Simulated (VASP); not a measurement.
# PtSe (Fm-3m) in VASP: a series of runs, part 2 of 2

VASP 6.6.1. Earlier steps stand in the parts before.

### Step 3. Vibrations by perturbation theory, PBEsol

Input file INCAR:

```
  PREC = Accurate
  ENCUT = 520
  EDIFF = 1E-8
  ISMEAR = -1
  SIGMA = 0.05
  LREAL = False
  LASPH = True
  NELM = 100
  ALGO = Normal
  ISIF = 2
  LWAVE = False
  LCHARG = False
  GGA = PS
  IBRION = 8
  NSW = 1
```

Input file KPOINTS:

```
regular mesh
0
Gamma
  8 8 8
```

Input file POSCAR:

```
PtSe
1.0
    0.0000000000      2.7984111300      2.7984111300
    2.7984111300      0.0000000000      2.7984111300
    2.7984111300      2.7984111300      0.0000000000
Pt Se
1 1
Direct
    0.5000000000      0.5000000000      0.5000000000
    0.0000000000      0.0000000000      0.0000000000
```

Potentials or basis: VASP PAW PBE potentials, release 64 (Pt, Se).

Launch:

```sh
$ cat potpaw_PBE.64/Pt/POTCAR potpaw_PBE.64/Se/POTCAR > POTCAR
$ mpirun -np 1 vasp_std > vasp.out
```

OUTCAR:

```text
PREC = Accurate
   ENCUT = 520
   EDIFF = 1E-8
   ISMEAR = -1
   LREAL = False
   LASPH = True
   NELM = 100
   ISIF = 2
   GGA = PS
   IBRION = 8
   NSW = 1

 ion  position               nearest neighbor table
   1  0.500  0.500  0.500-   2 2.80   2 2.80   2 2.80   2 2.80   2 2.80   2 2.80
   2  0.000  0.000  0.000-   1 2.80   1 2.80   1 2.80   1 2.80   1 2.80   1 2.80

  LATTYP: Found a face centered cubic cell.
 ALAT       =     5.5968222600

  Lattice vectors:

 A1 = (   0.0000000000,   2.7984111300,   2.7984111300)
 A2 = (   2.7984111300,   0.0000000000,   2.7984111300)
 A3 = (   2.7984111300,   2.7984111300,   0.0000000000)

Analysis of symmetry for initial positions (statically):
=====================================================================
 Subroutine PRICEL returns:
 Original cell was already a primitive cell.

 Routine SETGRP: Setting up the symmetry group for a
 face centered cubic supercell.

 Subroutine GETGRP returns: Found 48 space group operations
 (whereof 48 operations were pure point group operations)
 out of a pool of 48 trial point group operations.

The static configuration has the point symmetry O_h .

Analysis of symmetry for dynamics (positions and initial velocities):
=====================================================================
 Subroutine PRICEL returns:
 Original cell was already a primitive cell.

 Routine SETGRP: Setting up the symmetry group for a
 face centered cubic supercell.

 Subroutine GETGRP returns: Found 48 space group operations
 (whereof 48 operations were pure point group operations)
 out of a pool of 48 trial point group operations.

The dynamic configuration has the point symmetry O_h .

 Subroutine INISYM returns: Found 48 space group operations
 (whereof 48 operations are pure point group operations),
 and found     1 'primitive' translations

----------------------------------------------------------------------------------------

                                     Primitive cell

  volume of cell :      43.8293

  direct lattice vectors                    reciprocal lattice vectors
     0.000000000  2.798411130  2.798411130    -0.178672817  0.178672817  0.178672817
     2.798411130  0.000000000  2.798411130     0.178672817 -0.178672817  0.178672817
     2.798411130  2.798411130  0.000000000     0.178672817  0.178672817 -0.178672817

  length of vectors
     3.957550973  3.957550973  3.957550973     0.309470397  0.309470397  0.309470397

  position of ions in fractional coordinates (direct lattice)
     0.500000000  0.500000000  0.500000000
     0.000000000  0.000000000  0.000000000

  ion indices of the primitive-cell ions
   primitive index   ion index
                 1           1
                 2           2

[... 133 lines left out ...]
      4       2.7450      2.00000
      5       2.7450      2.00000
      6       2.7450      2.00000
      7       3.8865      2.00000
      8       3.8865      2.00000
      9       3.8865      2.00000
     10       5.4578      0.00056
     11      15.1081      0.00000
     12      15.8421      0.00000
[... 331 lines left out ...]
 k-point    24 :      -0.3750    0.2500    0.1250
  band No.  band energies     occupation
      1      -7.8606      2.00000
      2      -0.5811      2.00000
      3       0.8275      2.00000
      4       0.9189      2.00000
      5       3.3348      2.00000
      6       3.4239      2.00000
      7       3.6924      2.00000
      8       5.2830      0.01830
      9       5.7973      0.00000
     10       9.4982      0.00000
     11      10.3118      0.00000
     12      13.0144      0.00000

 [... further k-points ...]
[... 5 lines left out ...]
  --------------------------------------------------------------------------------------
  -------------------------------------------------------------------------------------
  Total       -5.2577650     -5.2577650     -5.2577650     -0.0000000      0.0000000      0.0000000
  in kB     -192.1972619   -192.1972619   -192.1972619     -0.0000000      0.0000000      0.0000000
  external PRESSURE =    -192.1972619 kB  Pullay stress =       0.0000000 kB

 VOLUME and BASIS-vectors are now :
 -----------------------------------------------------------------------------
  energy-cutoff  :      520.00
  volume of cell :       43.83
      direct lattice vectors                 reciprocal lattice vectors
     0.000000000  2.798411130  2.798411130    -0.178672817  0.178672817  0.178672817
     2.798411130  0.000000000  2.798411130     0.178672817 -0.178672817  0.178672817
     2.798411130  2.798411130  0.000000000     0.178672817  0.178672817 -0.178672817

 POSITION                                       TOTAL-FORCE (eV/Angst)
 -----------------------------------------------------------------------------------
      2.79841      2.79841      2.79841        -0.000000     -0.000000     -0.000000
      0.00000      0.00000      0.00000         0.000000      0.000000      0.000000
 -----------------------------------------------------------------------------------
    total drift:                                0.000000     -0.000000      0.000000

  FREE ENERGIE OF THE ION-ELECTRON SYSTEM (eV)
  ---------------------------------------------------
  free  energy   TOTEN  =       -10.2800662751 eV

  energy  without entropy=      -10.2694078566  energy(sigma->0) =      -10.27473707

[... ionic steps 2 to 3 ...]

--------------------------------------- Ionic step        4  -------------------------------------------

------------------------ aborting loop because EDIFF is reached ----------------------------------------

[... ionic steps 5 to 6 ...]

--------------------------------------- Ionic step        7  -------------------------------------------

 Free energy of the ion-electron system (eV)
  ---------------------------------------------------
  ---------------------------------------------------
  free energy    TOTEN  =        -0.07506965 eV

  energy without entropy =       -0.07506965

------------------------ aborting loop because EDIFF is reached ----------------------------------------

 INTERNAL STRAIN TENSOR  FOR ION    2  DIRECTION 1   (eV/Angst):
 -----------------------------------------------------------------------------
    -0.00637 -0.00000  0.00000
    -0.00000  0.00821 -0.00000
     0.00000 -0.00000  0.00821

 INTERNAL STRAIN TENSOR FOR ION    2 for displacements in x,y,z  (eV/Angst):
          X           Y           Z          XY          YZ          ZX
  --------------------------------------------------------------------------------
  x     0.00000     0.00000     0.00000     0.00000     0.00000     0.00000
  y     0.00000     0.00000     0.00000     0.00000     0.00000     0.00000
  z     0.00000     0.00000     0.00000     0.00000     0.00000     0.00000

 SECOND DERIVATIVES (NOT SYMMETRIZED)
 ------------------------------------
               1X          1Y          1Z          2X          2Y          2Z
  1X    -1.106746    0.000000    0.000000    1.106746    0.000000    0.000000
  1Y     0.000000   -1.106746    0.000000    0.000000    1.106746    0.000000
  1Z     0.000000    0.000000   -1.106746    0.000000    0.000000    1.106746
  2X     1.108654    0.000000    0.000000   -1.108654    0.000000    0.000000
  2Y     0.000000    1.108654    0.000000    0.000000   -1.108654    0.000000
  2Z     0.000000    0.000000    1.108654    0.000000    0.000000   -1.108654

 Eigenvectors and eigenvalues of the dynamical matrix
 ----------------------------------------------------

   1 f  =    2.195018 THz    13.791707 2PiTHz   73.217931 cm-1     9.077862 meV
             X         Y         Z           dx          dy          dz
      2.798411  2.798411  2.798411     0.000000    0.536451    0.000000
      0.000000  0.000000  0.000000    -0.000000   -0.843931    0.000000
[... 21 lines left out ...]
   6 f/i=    0.000856 THz     0.005379 2PiTHz    0.028555 cm-1     0.003540 meV
             X         Y         Z           dx          dy          dz
      2.798411  2.798411  2.798411    -0.688610    0.487890    0.000000
      0.000000  0.000000  0.000000    -0.437720    0.310131    0.000000

--------------------------------------------------------------------------------------------------------

 ELASTIC MODULI CONTR FROM IONIC RELAXATION (kBar)
 Direction    XX          YY          ZZ          XY          YZ          ZX
 --------------------------------------------------------------------------------
 XX           0.0000      0.0000      0.0000      0.0000      0.0000      0.0000
 YY           0.0000      0.0000      0.0000      0.0000      0.0000      0.0000
 ZZ           0.0000      0.0000      0.0000      0.0000      0.0000      0.0000
 XY           0.0000      0.0000      0.0000      0.0000      0.0000      0.0000
 YZ           0.0000      0.0000      0.0000      0.0000      0.0000      0.0000
 ZX           0.0000      0.0000      0.0000      0.0000      0.0000      0.0000
 --------------------------------------------------------------------------------
```

OSZICAR:

```text
N       E                     dE             d eps       ncg     rms          rms(c)
DAV:   1     0.637419383574E+02    0.63742E+02   -0.73697E+03   696   0.118E+03
DAV:   2    -0.809986724705E+01   -0.71842E+02   -0.64907E+02   828   0.203E+02
DAV:   3    -0.104998233691E+02   -0.24000E+01   -0.23423E+01   836   0.363E+01
DAV:   4    -0.105175601952E+02   -0.17737E-01   -0.17722E-01   792   0.360E+00
[... 42 lines left out ...]
RMM:   7    -0.750699273710E-01   -0.13895E-05    0.77047E-08  2314   0.420E-04    0.147E-04
RMM:   8    -0.750698504301E-01    0.76941E-07   -0.30523E-08  2400   0.115E-04    0.648E-05
RMM:   9    -0.750695998907E-01    0.25054E-06    0.22195E-09  2349   0.658E-05    0.939E-06
RMM:  10    -0.750696431704E-01   -0.43280E-07   -0.52073E-09  2462   0.178E-05    0.234E-06
RMM:  11    -0.750696507856E-01   -0.76152E-08   -0.62203E-09  2153   0.775E-06    0.919E-07
 Linear response finished
```

stdout:

```text
POSCAR found type information on POSCAR PtSe
 POSCAR found :  2 types and       2 ions
 scaLAPACK will be used
 -----------------------------------------------------------------------------
|                                                                             |
|                                                                             |
|     You enforced a specific xc type in the INCAR file but a different       |
|     I HOPE YOU KNOW WHAT YOU ARE DOING!                                     |
|                                                                             |
 -----------------------------------------------------------------------------

 LDA part: xc-table for (Slater+PW92), standard interpolation
 POSCAR, INCAR and KPOINTS ok, starting setup
 FFT: planning ... GRIDC
 FFT: planning ... GRID_SOFT
 FFT: planning ... GRID
 WAVECAR not read
 entering main loop
 Linear response reoptimize wavefunctions to high precision
 Linear response DOF=           2
 Linear response progress:
 first order change of Fermi-energy   0.19542E-03
 force on displaced ion       1 direction 1 :  -1.107   0.000   0.000
 Linear response progress:
 first order change of Fermi-energy   0.48428E-03
 force on displaced ion       2 direction 1 :  -1.109   0.000   0.000
 Linear response finished
```

Wall time 76 s (1 thread of Intel Xeon Platinum 8559C (Emerald Rapids), shared host); peak memory 0.25 GiB.

What came out:

* Highest phonon frequency at Γ, LO-TO splitting left out: 73 cm⁻¹

Phonon frequencies in cm⁻¹ (negative: imaginary):
```csv
q point,frequencies
"(0.000, 0.000, 0.000)",0 0 0 73 73 73
```

Caveat: the cell wasn't relaxed at this level first, which shifts response properties; the PAW data sets were made with another functional, which shifts forces and pressure a little; spin-orbit coupling is left out, which moves the levels of the heavy elements.

### Step 4. Elastic constants, PBE

Input file INCAR:

```
PREC     = Accurate       # precision mode
ENCUT    = 600            # plane-wave cutoff, eV
EDIFF    = 1E-8           # SCF threshold, eV
ISMEAR   = -1             # smearing method
SIGMA    = 0.05           # smearing width, eV
LREAL    = False          # projectors in reciprocal space
LASPH    = True           # aspherical terms in the spheres
NELM     = 80             # most SCF steps
ALGO     = Normal         # electronic algorithm
ISIF     = 3              # what is computed and relaxed
LWAVE    = False          # write WAVECAR
LCHARG   = False          # write CHGCAR
GGA      = PE             # functional
IBRION   = 6              # ionic algorithm
NFREE    = 2            
POTIM    = 0.015          # step
NSW      = 1              # ionic steps
```

Input file KPOINTS:

```
regular mesh
0
Gamma
  6 6 6
```

POSCAR is that of step 3.

Potentials or basis: VASP PAW PBE potentials, release 64 (Pt, Se).

Launch:

```sh
$ cat potpaw_PBE.64/Pt/POTCAR potpaw_PBE.64/Se/POTCAR > POTCAR
$ mpirun -np 1 vasp_std > vasp.out
```

OUTCAR:

```text
PREC = Accurate
   ENCUT = 600
   EDIFF = 1E-8
   ISMEAR = -1
   LREAL = False
   LASPH = True
   NELM = 80
   ISIF = 3
   GGA = PE
   IBRION = 6
   NFREE = 2
   POTIM = 0.015
   NSW = 1

 ion  position               nearest neighbor table
   1  0.500  0.500  0.500-   2 2.80   2 2.80   2 2.80   2 2.80   2 2.80   2 2.80
   2  0.000  0.000  0.000-   1 2.80   1 2.80   1 2.80   1 2.80   1 2.80   1 2.80

  LATTYP: Found a face centered cubic cell.
 ALAT       =     5.5968222600

  Lattice vectors:

 A1 = (   0.0000000000,   2.7984111300,   2.7984111300)
 A2 = (   2.7984111300,   0.0000000000,   2.7984111300)
 A3 = (   2.7984111300,   2.7984111300,   0.0000000000)

Analysis of symmetry for initial positions (statically):
=====================================================================
 Subroutine PRICEL returns:
 Original cell was already a primitive cell.

 Routine SETGRP: Setting up the symmetry group for a
 face centered cubic supercell.

 Subroutine GETGRP returns: Found 48 space group operations
 (whereof 48 operations were pure point group operations)
 out of a pool of 48 trial point group operations.

The static configuration has the point symmetry O_h .

Analysis of symmetry for dynamics (positions and initial velocities):
=====================================================================
 Subroutine PRICEL returns:
[... 716 lines left out ...]
  in kB     -142.0848724   -142.2150701   -142.2150701      0.0000000      0.0000000      0.0000000
  external PRESSURE =    -142.1716708 kB  Pullay stress =       0.0000000 kB
[... 17 lines left out ...]
  FREE ENERGIE OF THE ION-ELECTRON SYSTEM (eV)
  ---------------------------------------------------
  free  energy   TOTEN  =        -9.2583570019 eV

  energy  without entropy=       -9.2348475921  energy(sigma->0) =       -9.24660230

 INTERNAL STRAIN TENSORS FROM STRAINED CELLS
 ============================================

 INTERNAL STRAIN TENSOR FOR ION    1 for displacements in x,y,z  (eV/Angst):
          X           Y           Z          XY          YZ          ZX
  --------------------------------------------------------------------------------
  x    -0.00000     0.00000    -0.00000     0.00000     0.00000     0.00000
  y    -0.00000    -0.00000     0.00000    -0.00000     0.00000     0.00000
  z     0.00000     0.00000     0.00000     0.00000    -0.00000     0.00000

 INTERNAL STRAIN TENSORS FROM DISPLACED ATOMS
 ============================================

 INTERNAL STRAIN TENSOR FOR ION    1 for displacements in x,y,z  (eV/Angst):
          X           Y           Z          XY          YZ          ZX
  --------------------------------------------------------------------------------
  x     0.00000     0.00000     0.00000     0.00000     0.00000     0.00000
  y     0.00000     0.00000     0.00000     0.00000     0.00000     0.00000
  z     0.00000     0.00000     0.00000     0.00000     0.00000     0.00000

 INTERNAL STRAIN TENSOR FOR ION    2 for displacements in x,y,z  (eV/Angst):
          X           Y           Z          XY          YZ          ZX
  --------------------------------------------------------------------------------
  x     0.00000     0.00000     0.00000     0.00000     0.00000     0.00000
  y     0.00000     0.00000     0.00000     0.00000     0.00000     0.00000
  z     0.00000     0.00000     0.00000     0.00000     0.00000     0.00000

 Eigenvectors and eigenvalues of the dynamical matrix
 ----------------------------------------------------

   1 f  =    1.503899 THz     9.449274 2PiTHz   50.164661 cm-1     6.219622 meV
             X         Y         Z           dx          dy          dz
      2.798411  2.798411  2.798411     0.000000    0.000000   -0.537165
      0.000000  0.000000  0.000000     0.000000    0.000000    0.843477
[... 21 lines left out ...]
   6 f/i=    0.000685 THz     0.004304 2PiTHz    0.022849 cm-1     0.002833 meV
             X         Y         Z           dx          dy          dz
      2.798411  2.798411  2.798411     0.000000    0.000000    0.843477
      0.000000  0.000000  0.000000     0.000000    0.000000    0.537165

--------------------------------------------------------------------------------------------------------

 ELASTIC MODULI CONTR FROM IONIC RELAXATION (kBar)
 Direction    XX          YY          ZZ          XY          YZ          ZX
 --------------------------------------------------------------------------------
 XX           0.0000      0.0000      0.0000      0.0000      0.0000      0.0000
 YY           0.0000      0.0000      0.0000      0.0000      0.0000      0.0000
 ZZ           0.0000      0.0000      0.0000      0.0000      0.0000      0.0000
 XY           0.0000      0.0000      0.0000      0.0000      0.0000      0.0000
 YZ           0.0000      0.0000      0.0000      0.0000      0.0000      0.0000
 ZX           0.0000      0.0000      0.0000      0.0000      0.0000      0.0000
 --------------------------------------------------------------------------------

 TOTAL ELASTIC MODULI (kBar)
 Direction    XX          YY          ZZ          XY          YZ          ZX
 --------------------------------------------------------------------------------
 XX         961.2600    461.1116    461.1116      0.0000      0.0000      0.0000
 YY         461.1116    961.2600    461.1116     -0.0000      0.0000      0.0000
 ZZ         461.1116    461.1116    961.2600      0.0000     -0.0000      0.0000
 XY           0.0000     -0.0000      0.0000    104.5788      0.0000      0.0000
 YZ           0.0000      0.0000     -0.0000      0.0000    104.5788     -0.0000
 ZX           0.0000      0.0000      0.0000      0.0000     -0.0000    104.5788
 --------------------------------------------------------------------------------
```

OSZICAR:

```text
N       E                     dE             d eps       ncg     rms          rms(c)
DAV:   1     0.705698793452E+02    0.70570E+02   -0.81027E+03   384   0.134E+03
DAV:   2    -0.699482765953E+01   -0.77565E+02   -0.70824E+02   440   0.222E+02
DAV:   3    -0.941172753946E+01   -0.24169E+01   -0.23628E+01   464   0.372E+01
[... 202 lines left out ...]
DAV:   3    -0.925835383518E+01    0.52510E-05   -0.10573E-04   800   0.835E-02    0.228E-02
DAV:   4    -0.925835639806E+01   -0.25629E-05   -0.15726E-05   836   0.291E-02    0.668E-03
DAV:   5    -0.925835697766E+01   -0.57960E-06   -0.16449E-06   808   0.104E-02    0.145E-03
DAV:   6    -0.925835699720E+01   -0.19534E-07   -0.55599E-08   900   0.217E-03    0.859E-04
DAV:   7    -0.925835700188E+01   -0.46859E-08   -0.78166E-09   476   0.819E-04
  17 F= -.92583570E+01 E0= -.92466023E+01  d E =-.235094E-01
```

It took 2.2 min on 1 thread of Intel Xeon Platinum 8559C (Emerald Rapids), shared host; peak memory 0.24 GiB.

What came out:

```
Elastic constants C11, C12, C44                         : 82, 32, 10 GPa
Voigt bulk modulus                                      : 49 GPa
Highest phonon frequency at Γ, LO-TO splitting left out : 50 cm⁻¹
```

Phonon frequencies in cm⁻¹ (negative: imaginary):
| q point | frequencies |
| --- | --- |
| (0.000, 0.000, 0.000) | 0 0 0 50 50 50 |

Elastic tensor in Voigt notation (GPa, in the Cartesian axes of the cell as first typed):
```
82 32 32  0  0  0
32 82 32  0  0  0
32 32 82  0  0  0
 0  0  0 10  0  0
 0  0  0  0 10  0
 0  0  0  0  0 10
```

Clamped-ion elastic tensor (GPa):
```
82 32 32  0  0  0
32 82 32  0  0  0
32 32 82  0  0  0
 0  0  0 10  0  0
 0  0  0  0 10  0
 0  0  0  0  0 10
```

On the elastic constants: the cell is under a tension of 14.2 GPa (a pressure of −14.2 GPa), the mean of the first three numbers on OUTCAR's first "in kB" line. That line isn't among those quoted here. By convention, VASP's IBRION = 6 tables give the curvature of the energy in logarithmic strain, while the moduli and stability follow from the slopes of stress against strain. In a stressed cell the two differ by the pressure in the nine constants of the upper-left block (C11, C12, …, C33). So 14.2 GPa was taken from those nine, and the others, such as C44, are unchanged. That makes C11 82 GPa in place of 96, and the Voigt bulk modulus 49 GPa in place of 63. The table in the OUTCAR excerpt is as VASP printed it.

Caveat: the cell is under stress, which shifts elastic constants; spin-orbit coupling is left out, which moves the levels of the heavy elements.
